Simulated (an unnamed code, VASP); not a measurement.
## One calculation of Sr, two programs

POSCAR

```
Sr
1.0
   -2.7994580077      2.7994580077      1.8196477050
    2.7994580077     -2.7994580077      1.8196477050
    2.7994580077      2.7994580077     -1.8196477050
Sr
1
Direct
    0.0000000000      0.0000000000      0.0000000000
```

The input INCAR.step1:

```
SYSTEM = Sr
PREC = Accurate ; ENCUT = 520
ISMEAR = 0 ; SIGMA = 0.15
LREAL = .FALSE. ; LASPH = .TRUE.
NELM = 100 ; NBANDS = 11
GGA = PE ; ALGO = Normal
EDIFF = 1E-4 ; LWAVE = .TRUE.
LCHARG = .FALSE.
```

INCAR.step2

```
SYSTEM = Sr
PREC = Accurate ; ENCUT = 520
EDIFF = 1E-6 ; ISMEAR = 0
SIGMA = 0.15 ; LREAL = .FALSE.
LASPH = .TRUE. ; NELM = 100
ALGO = Normal ; ISIF = 2
LWAVE = .FALSE. ; LCHARG = .FALSE.
METAGGA = R2SCAN ; LMIXTAU = .TRUE.
NBANDS = 11 ; ISTART = 1
```

Contents of KPOINTS:

```
Automatic mesh
0
G
  16 16 16
  0 0 0
```

Input for the unnamed code:

```yaml
crystal:
  lattice:
    - [-2.7994580077, 2.7994580077, 1.819647705]
    - [2.7994580077, -2.7994580077, 1.819647705]
    - [2.7994580077, 2.7994580077, -1.819647705]
  atoms:
    - { symbol: Sr, position: [0.0, 0.0, 0.0] }
basis:
  ecutwfc: 500
kpoints:
  mp_grid: { grid: [16, 16, 16] }
hamiltonian:
  xc: r2scan
scf:
  occupations: { method: gaussian, width: 0.15 }
output:
  forces: true
  stress: true
  eigenvalues: true
```

Alike in both runs: task single point; functional r2SCAN; k mesh 16 × 16 × 16; occupations gaussian, width 0.15 eV; no spin polarisation.

|  | VASP | unnamed code |
| --- | --- | --- |
| version | VASP 6.6.1 | unnamed code |
| potentials or method | VASP PAW PBE potentials, release 64 (Sr_sv) | scalar-relativistic, plane waves, PAW |
| plane-wave cutoff (eV) | 520 | 500 |
| valence electrons in the cell | 10 | 10 |

|  | VASP | unnamed code | unnamed code less VASP |
| --- | --- | --- | --- |
| gap on the k mesh at the Fermi level (eV) | none | none | - |
| pressure (GPa) | 0.6 | 0.6 | -0.01 |
| traceless stress, the component that is largest in VASP (GPa) | 5.49 | 5.47 | -0.013 |

VASP's potentials were made for PBE, not for r2SCAN. A gap of «none» marks a metal or a gap that the smearing closes.

Cost of the runs:

|  | unnamed code | VASP |
| --- | --- | --- |
| wall time | 28 s | not given |
| run on | 1 thread | 1 core |
| processor | Arm Neoverse V1 | Intel Xeon Platinum 8259CL (Skylake/Cascade Lake) |
| launch command | `dft run input.yaml --threads 1 --pin off --max-ram 2560MiB --backend cpu --events-out ev --progress --plain --runs-dir out` | `mpirun -np 1 vasp_std > vasp.out` |

Each run was timed once on a shared host, so it is rough. A run may also have computed things that aren't shown. The unnamed code was a development build.
